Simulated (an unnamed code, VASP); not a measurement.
HgTe in VASP and in the unnamed code

```
Hg Te
1.0
     0.00000    2.97835    2.97835
     2.97835    0.00000    2.97835
     2.97835    2.97835    0.00000
Hg Te
1 1
Direct
  0.00000 0.00000 0.00000
  0.50000 0.50000 0.50000
```

Alike in both runs: task relaxation of cell and atoms; functional PBE; k mesh 12 × 12 × 12; occupations fermi-dirac, width 0.1 eV; no spin polarisation.

|  | VASP | unnamed code |
| --- | --- | --- |
| version | VASP 6.6.1 | unnamed code |
| potentials or method | VASP PAW PBE potentials, release 64 (Hg, Te) | PAW with the unnamed code's default frozen-core files, scalar-relativistic |
| plane-wave cutoff (eV) | 600 | 420 |
| valence electrons in the cell | 18 | 36 |

|  | VASP | unnamed code | unnamed code less VASP |
| --- | --- | --- | --- |
| relaxed volume (Å³/atom) | 29.09 | 29.00 | -0.090 |
| relaxed length of the cell vector where the two differ most in proportion (Å) | 4.349 | 4.345 | -0.0045 |

VASP's potentials hold 18 valence electrons a cell and the unnamed code's 36, so a difference there can come from the potentials and not from the codes.

Neither program's run includes spin-orbit coupling.

Cost of the runs:

- unnamed code: 11 s of wall time on 1 thread of an Intel Xeon Platinum 8488C (Sapphire Rapids), started by `dft run input.yaml --threads 1 --pin off --max-ram 3584MiB --backend cpu --events-out ev --progress --plain --runs-dir out`.

Each time is that of a single run on a host shared with other jobs, which can slow it. The unnamed code's time covers its whole relaxation, of 5 steps. The unnamed code was a development build.
